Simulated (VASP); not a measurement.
# In2Se (fluorite type) (Fm-3m) in VASP: a series of runs

The runs below take In2Se (fluorite type) through single point, relaxation of cell and atoms, with PBE.

Program: VASP 6.6.1. These are calculated values, not measurements. Logs are shortened: lines on timing, memory, paths and dates and some standing lists are left out, and cuts for length are marked.

## 1. The cell of the first run

The structure is cubic, space group Fm-3m (No. 225). The conventional cell has a = 7.384 Å, b = 7.384 Å, c = 7.384 Å, α = 90.00°, β = 90.00°, γ = 90.00°. Se (site symmetry m-3m) has 8 In at 3.20 Å within 4.2 Å. Within 4.2 Å of In (site symmetry -43m) lie 4 Se at 3.20 Å and 6 In at 3.69 Å.

## 2. Single point, PBE

The input, INCAR:

```
  ALGO = Normal
  EDIFF = 1E-6
  ENCUT = 520
  GGA = PE
  ISIF = 2
  ISMEAR = -1
  LASPH = T
  LCHARG = T
  LELF = T
  LREAL = F
  LVHAR = T
  LWAVE = F
  NBANDS = 23
  NELM = 60
  PREC = Accurate
  SIGMA = 0.05
```

The input, KPOINTS:

```
k-points
0
Gamma
  11 11 11
```

The input, POSCAR:

```
In2Se
1.0
    0.0000000000      3.6918269052      3.6918269052
    3.6918269052      0.0000000000      3.6918269052
    3.6918269052      3.6918269052      0.0000000000
Se In
1 2
Direct
    0.0000000000      0.0000000000      0.0000000000
    0.2500000000      0.2500000000      0.2500000000
    0.7500000000      0.7500000000      0.7500000000
```

Potentials or basis: VASP PAW PBE potentials, release 64 (Se, In_d).

Run with:

```sh
cat potpaw_PBE.64/Se/POTCAR potpaw_PBE.64/In_d/POTCAR > POTCAR
mpirun -np 1 vasp_std > vasp.out
```

OUTCAR:

```text
EDIFF = 1E-6
   ENCUT = 520
   GGA = PE
   ISIF = 2
   ISMEAR = -1
   LASPH = T
   LREAL = F
   NELM = 60
   PREC = Accurate

 ion  position               nearest neighbor table
   1  0.000  0.000  0.000-   2 3.20   3 3.20   3 3.20   3 3.20   3 3.20   2 3.20   2 3.20   2 3.20

   2  0.250  0.250  0.250-   1 3.20   1 3.20   1 3.20   1 3.20   3 3.69   3 3.69   3 3.69   3 3.69
                             3 3.69   3 3.69
   3  0.750  0.750  0.750-   1 3.20   1 3.20   1 3.20   1 3.20   2 3.69   2 3.69   2 3.69   2 3.69
                             2 3.69   2 3.69

  LATTYP: Found a face centered cubic cell.
 ALAT       =     7.3836538104

  Lattice vectors:

 A1 = (   0.0000000000,   3.6918269052,   3.6918269052)
 A2 = (   3.6918269052,   0.0000000000,   3.6918269052)
 A3 = (   3.6918269052,   3.6918269052,   0.0000000000)

Analysis of symmetry for initial positions (statically):
=====================================================================
 Subroutine PRICEL returns:
 Original cell was already a primitive cell.

 Routine SETGRP: Setting up the symmetry group for a
 face centered cubic supercell.

 Subroutine GETGRP returns: Found 48 space group operations
 (whereof 48 operations were pure point group operations)
 out of a pool of 48 trial point group operations.

The static configuration has the point symmetry O_h .

Analysis of symmetry for dynamics (positions and initial velocities):
=====================================================================
 Subroutine PRICEL returns:
 Original cell was already a primitive cell.

 Routine SETGRP: Setting up the symmetry group for a
 face centered cubic supercell.

 Subroutine GETGRP returns: Found 48 space group operations
 (whereof 48 operations were pure point group operations)
 out of a pool of 48 trial point group operations.

The dynamic configuration has the point symmetry O_h .

 Subroutine INISYM returns: Found 48 space group operations
 (whereof 48 operations are pure point group operations),
 and found     1 'primitive' translations

----------------------------------------------------------------------------------------

                                     Primitive cell

  volume of cell :     100.6361

  direct lattice vectors                    reciprocal lattice vectors
     0.000000000  3.691826905  3.691826905    -0.135434302  0.135434302  0.135434302
     3.691826905  0.000000000  3.691826905     0.135434302 -0.135434302  0.135434302
     3.691826905  3.691826905  0.000000000     0.135434302  0.135434302 -0.135434302

  length of vectors
     5.221031679  5.221031679  5.221031679     0.234579092  0.234579092  0.234579092

  position of ions in fractional coordinates (direct lattice)
     0.000000000  0.000000000  0.000000000
     0.250000000  0.250000000  0.250000000
     0.750000000  0.750000000  0.750000000

  ion indices of the primitive-cell ions
   primitive index   ion index
                 1           1
                 2           2
                 3           3

----------------------------------------------------------------------------------------

 KPOINTS: k-points

Automatic generation of k-mesh.
 Grid dimensions read from file:
 generate k-points for:   11   11   11

 Generating k-lattice:

  Cartesian coordinates                     Fractional coordinates (reciprocal lattice)
    -0.012312209  0.012312209  0.012312209     0.090909091  0.000000000  0.000000000
     0.012312209 -0.012312209  0.012312209     0.000000000  0.090909091  0.000000000
     0.012312209  0.012312209 -0.012312209     0.000000000  0.000000000  0.090909091

  Length of vectors
     0.021325372  0.021325372  0.021325372

  Shift w.r.t. Gamma in fractional coordinates (k-lattice)
     0.000000000  0.000000000  0.000000000

 Subroutine IBZKPT returns following result:
 ===========================================

 Found     56 irreducible k-points:

 Following reciprocal coordinates:
            Coordinates               Weight
  0.000000  0.000000  0.000000      1.000000
  0.090909  0.000000  0.000000      8.000000
  0.181818  0.000000  0.000000      8.000000
  0.272727  0.000000  0.000000      8.000000
  0.363636  0.000000  0.000000      8.000000
  0.454545  0.000000  0.000000      8.000000
[... 16 lines left out ...]
 -0.272727  0.181818  0.000000     24.000000
 -0.181818  0.181818  0.000000     12.000000
 [... further k-points ...]
   k-points           NKPTS =     56   k-points in BZ     NKDIM =     56   number of bands    NBANDS=     23
   number of dos      NEDOS =    301   number of ions     NIONS =      3
   total plane-waves  NPLWV =  64000
   dimension x,y,z NGX =    40 NGY =   40 NGZ =   40
   dimension x,y,z NGXF=    80 NGYF=   80 NGZF=   80
   ions per type =               1   2
   NGX,Y,Z   is equivalent  to a cutoff of  12.74, 12.74, 12.74 a.u.
   NGXF,Y,Z  is equivalent  to a cutoff of  25.47, 25.47, 25.47 a.u.
 SYSTEM =  unknown system
   PREC   = accura    normal or accurate (medium, high low for compatibility)
   ISTART =      0    job   : 0-new  1-cont  2-samecut
   ICHARG =      2    charge: 1-file 2-atom 10-const
   ISPIN  =      1    spin polarized calculation?
   LNONCOLLINEAR =      F non collinear calculations
   LSORBIT =      F    spin-orbit coupling
   LASPH  =      T    aspherical Exc in radial PAW
   ENCUT  =  520.0 eV  38.22 Ry    6.18 a.u.   9.71  9.71  9.71*2*pi/ulx,y,z
   NELM   =     60;   NELMIN=  2; NELMDL= -5     # of ELM steps
   EDIFF  = 0.1E-05   stopping-criterion for ELM
   LREAL  =      F    real-space projection
   EDIFFG = 0.1E-04   stopping-criterion for IOM
   NSW    =      0    number of steps for IOM
   IBRION =     -1    ionic relax: 0-MD 1-quasi-New 2-CG
   NFREE  =      0    steps in history (QN), initial steepest desc. (CG)
   ISIF   =      2    stress and relaxation
   ISYM   =      2    0-nonsym 1-usesym 2-fastsym
   POTIM  = 0.5000    time-step for ionic-motion
   TEBEG  =    0.0;   TEEND  =   0.0 temperature during run
   PSTRESS=    0.0 pullay stress
   NELECT =      32.0000    total number of electrons
   NUPDOWN=      -1.0000    fix difference up-down
   EMIN   =  10.00;   EMAX   =-10.00  energy-range for DOS
   EFERMI =   0.00;   METHOD = LEGACY
   ISMEAR =    -1;   SIGMA  =   0.05  broadening in eV -4-tet -1-fermi 0-gaus
   EFERMI_NEDOS =   21; number of points for ismear=-14 and -15
   IALGO  =     38    algorithm
   IMIX   =      4    mixing-type and parameters
     AMIX     =   0.40;   BMIX     =  1.00
     AMIX_MAG =   1.60;   BMIX_MAG =  1.00
  volume/ion in A,a.u.               =      33.55       226.38
  Fermi-wavevector in a.u.,A,eV,Ry     =   1.117395  2.111571 16.987856  1.248572
  Thomas-Fermi vector in A             =   2.254018
   LORBIT       =      0    0 simple, 1 ext, 2 COOP (PROOUT), +10 PAW based schemes
   GGA     = PE    functional components
   LHFCALC =     F    Hartree Fock is set to
   AEXX    =    0.0000 exact exchange contribution
   IVDW    =     0    specifies the selected vdW correction
   LEPSILON=     F    determine dielectric tensor
   LRPA    =     F    only Hartree local field effects (RPA)
 non-spin polarized calculation
  energy-cutoff  :      520.00
  volume of cell :      100.64
 maximum number of plane-waves:      2738
   NGX = 19   NGY = 19   NGZ = 19

 number of electron      32.0000015 magnetization

 Free energy of the ion-electron system (eV)
  ---------------------------------------------------
  ext. energy  EPLUGINS =         0.00000000
  ---------------------------------------------------
  free energy    TOTEN  =        -9.01657374 eV

  energy without entropy =       -9.01420682  energy(sigma->0) =       -9.01539028

 E-fermi :   4.2478     XC(G=0):  -8.5881

 val. band max:        4.0896649623   @ k =  -0.4545   0.0909   0.0000
 cond. band min:       4.3046227162   @ k =  -0.3636   0.4545   0.0909
 fundamental gap:      0.2149577540
 Fermi energy:         4.2477736320

 k-point     1 :       0.0000    0.0000    0.0000
  band No.  band energies     occupation
      1     -10.4564      2.00000
      2     -10.4564      2.00000
      3     -10.4078      2.00000
      4     -10.4078      2.00000
      5     -10.4078      2.00000
      6     -10.3076      2.00000
[... 15 lines left out ...]
     22       8.7461      0.00000
     23      10.1249      0.00000

 k-point     2 :       0.0909    0.0000    0.0000
  band No.  band energies     occupation
      1     -10.4525      2.00000
      2     -10.4525      2.00000
      3     -10.4113      2.00000
      4     -10.4054      2.00000
      5     -10.4054      2.00000
      6     -10.3096      2.00000
[... 15 lines left out ...]
     22       8.5595      0.00000
     23      10.6113      0.00000

 k-point     3 :       0.1818    0.0000    0.0000
  band No.  band energies     occupation
      1     -10.4409      2.00000
      2     -10.4409      2.00000
      3     -10.4195      2.00000
      4     -10.3985      2.00000
      5     -10.3985      2.00000
      6     -10.3161      2.00000
[... 15 lines left out ...]
     22       8.3202      0.00000
     23      11.5728      0.00000

 k-point     4 :       0.2727    0.0000    0.0000
  band No.  band energies     occupation
      1     -10.4273      2.00000
      2     -10.4225      2.00000
      3     -10.4225      2.00000
      4     -10.3880      2.00000
      5     -10.3880      2.00000
      6     -10.3268      2.00000
[... 15 lines left out ...]
     22       8.4005      0.00000
     23      11.5994      0.00000

 k-point     5 :       0.3636    0.0000    0.0000
  band No.  band energies     occupation
      1     -10.4319      2.00000
      2     -10.3988      2.00000
      3     -10.3988      2.00000
      4     -10.3751      2.00000
      5     -10.3751      2.00000
      6     -10.3388      2.00000
[... 434 lines left out ...]
 k-point    22 :      -0.3636    0.1818    0.0000
  band No.  band energies     occupation
      1     -10.4489      2.00000
      2     -10.4062      2.00000
      3     -10.3735      2.00000
      4     -10.3666      2.00000
      5     -10.3614      2.00000
      6     -10.3467      2.00000
[... 15 lines left out ...]
     22       9.8709      0.00000
     23      11.0483      0.00000

 k-point    23 :      -0.2727    0.1818    0.0000
  band No.  band energies     occupation
      1     -10.4441      2.00000
      2     -10.4235      2.00000
      3     -10.3841      2.00000
      4     -10.3723      2.00000
      5     -10.3593      2.00000
      6     -10.3516      2.00000
[... 15 lines left out ...]
     22      10.1322      0.00000
     23      10.6523      0.00000

 k-point    24 :      -0.1818    0.1818    0.0000
  band No.  band energies     occupation
      1     -10.4375      2.00000
      2     -10.4349      2.00000
      3     -10.4015      2.00000
      4     -10.3905      2.00000
      5     -10.3735      2.00000
      6     -10.3380      2.00000
[... 15 lines left out ...]
     22       9.9902      0.00000
     23      10.9324      0.00000

 [... further k-points ...]
[... 5 lines left out ...]
  --------------------------------------------------------------------------------------
  -------------------------------------------------------------------------------------
  Total       -0.0151825     -0.0151825     -0.0151825      0.0000000     -0.0000000     -0.0000000
  in kB       -0.2417136     -0.2417136     -0.2417136      0.0000000     -0.0000000     -0.0000000
  external PRESSURE =      -0.2417136 kB  Pullay stress =       0.0000000 kB

 VOLUME and BASIS-vectors are now :
 -----------------------------------------------------------------------------
  energy-cutoff  :      520.00
  volume of cell :      100.64
      direct lattice vectors                 reciprocal lattice vectors
     0.000000000  3.691826905  3.691826905    -0.135434302  0.135434302  0.135434302
     3.691826905  0.000000000  3.691826905     0.135434302 -0.135434302  0.135434302
     3.691826905  3.691826905  0.000000000     0.135434302  0.135434302 -0.135434302

 POSITION                                       TOTAL-FORCE (eV/Angst)
 -----------------------------------------------------------------------------------
      0.00000      0.00000      0.00000        -0.000000     -0.000000     -0.000000
      1.84591      1.84591      1.84591         0.000000     -0.000000      0.000000
      5.53774      5.53774      5.53774        -0.000000      0.000000     -0.000000
 -----------------------------------------------------------------------------------
    total drift:                                0.000000     -0.000000      0.000000

  FREE ENERGIE OF THE ION-ELECTRON SYSTEM (eV)
  ---------------------------------------------------
  free  energy   TOTEN  =        -9.0165737395 eV

  energy  without entropy=       -9.0142068240  energy(sigma->0) =       -9.01539028
```

Wall time 1.7 min (1 thread of Intel Xeon Platinum 8259CL at 2.50GHz (Skylake/Cascade Lake), shared host); peak memory 0.31 GiB.

What came out:

```
Free energy            : -9.0166 eV
Pressure               : 0.0 GPa
Band gap on the k mesh : zero (bands 16 and 17 overlap by 0.02 eV)
```

Levels at points of the mesh, in eV from the Fermi level:
| k point | band 13 | band 14 | band 15 | band 16 | band 17 | band 18 | band 19 | band 20 |
| --- | --- | --- | --- | --- | --- | --- | --- | --- |
| (0.00, 0.00, 0.00) | -2.55 | -2.55 | -2.55 | -1.80 | 0.48 | 0.48 | 0.48 | 4.50 |

Caveat: spin-orbit coupling is left out, which moves the levels of the heavy elements.

(Continued in part 2 of 2.)

The gap in the log of VASP goes by the Fermi energy; the results here count the filled bands.